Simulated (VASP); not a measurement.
Here is a VASP 6.6.1 calculation.

INCAR

```
SYSTEM = Al16N16O
  ALGO = Normal
  EDIFF = 1E-6
  ENCUT = 520
  GGA = PE
  GGA_COMPAT = .False.
  ISIF = 2
  ISMEAR = -1
  LASPH = .True.
  LCHARG = .False.
  LREAL = Auto
  LWAVE = .False.
  NBANDS = 89
  NELECT = 136.0
  NELM = 120
  PREC = Accurate
  SIGMA = 0.01
```

Contents of KPOINTS:

```
k-points
0
Gamma
  1 1 1
  0 0 0
```

POSCAR

```
Al16N16O
1.0
    6.2604124029      0.0000000578      0.0000000000
   -3.1302062515      5.4216761502      0.0000000000
    0.0000000000      0.0000000000     10.0361163407
Al N O
16 16 1
Direct
    0.3115944692      0.1552918718      0.2560295333
    0.1637262078      0.3237244966      0.4966937392
    0.3345772570      0.1658671835      0.7507344566
    0.1697135855      0.3380238007      0.9967532981
    0.3346393143      0.6665608439      0.2443553445
    0.1658272472      0.8355779538      0.4980776757
    0.3356033112      0.6659806200      0.7445885630
    0.1698699002      0.8316567402      0.9972340498
    0.8456868548      0.1554639152      0.2550329876
    0.6681176249      0.3330615711      0.5145470414
    0.8351491090      0.1659115367      0.7506450413
    0.6676999613      0.3336670351      1.0085668743
    0.8457520396      0.6893780033      0.2560253028
    0.6781282061      0.8378810774      0.4964477859
    0.8355956997      0.6667433552      0.7506178356
    0.6634256398      0.8315315209      0.9966935905
    0.3533171296      0.1760792013      0.4571206886
    0.1796932085      0.3522234907      0.1778282341
    0.3336748805      0.1683398519      0.9390345269
    0.1687398491      0.3305041510      0.6903083169
    0.3346280558      0.6668962645      0.4394187360
    0.1772170026      0.8234776192      0.1793940121
    0.3332511830      0.6681914309      0.9297675336
    0.1697361276      0.8318566789      0.6911174002
    0.8247279052      0.1772161816      0.4552097451
    0.6693578889      0.3319134240      0.1965901778
    0.8327162284      0.1683260624      0.9385036669
    0.6693755373      0.3317621622      0.7018511448
    0.8251310988      0.6477722152      0.4571034574
    0.6488661722      0.8217124147      0.1777445100
    0.8332651320      0.6676396517      0.9388952786
    0.6708419295      0.8322467384      0.6901268353
    0.0000566921      0.0007918811      0.3215522448
```

Potentials or basis: VASP PAW PBE potentials, release 64 (Al, N, O).

The run is started by

```bash
$ cat potpaw_PBE.64/Al/POTCAR potpaw_PBE.64/N/POTCAR potpaw_PBE.64/O/POTCAR > POTCAR
$ mpirun -np 1 vasp_gam > vasp.out
```

Problem. Estimate the largest force.

Solution. 0.771 eV/Å.

Forces on the atoms (eV/Å):
```
Al   0.375  0.126 -0.362
Al  -0.110  0.130 -0.273
Al   0.203 -0.007 -0.453
Al  -0.076  0.182 -0.521
Al   0.074 -0.046 -0.418
Al  -0.142  0.071 -0.330
Al   0.111 -0.077 -0.319
Al  -0.012 -0.001 -0.441
Al  -0.297  0.181 -0.368
Al  -0.059  0.039 -0.327
Al   0.035 -0.019 -0.480
Al  -0.098  0.056 -0.616
Al   0.073 -0.388 -0.366
Al  -0.180  0.035 -0.265
Al   0.112 -0.181 -0.449
Al  -0.201 -0.029 -0.516
N   -0.072 -0.249  0.370
N   -0.143  0.026  0.436
N    0.091 -0.163  0.501
N   -0.174  0.101  0.283
N    0.182 -0.095 -0.123
N   -0.035  0.037  0.228
N    0.169 -0.098  0.005
N   -0.217  0.120  0.210
N    0.244 -0.161  0.557
N   -0.122  0.064  0.718
N    0.272 -0.145  0.605
N   -0.190  0.114  0.738
N    0.194  0.192  0.376
N   -0.083  0.100  0.439
N    0.172  0.005  0.510
N   -0.179  0.128  0.287
O    0.079 -0.050  0.362
```

Caveat: the k points lie up to 1.16 Å⁻¹ apart, too coarse for converged energies, forces and pressures; the cell carries a net charge on a neutralising background, which shifts energy and pressure.

The PBE single point behind this (33 atoms in its input) needed 87 s (wall time) on one MPI rank of Intel Xeon (Emerald Rapids). The host was shared with other jobs, which can slow a run.
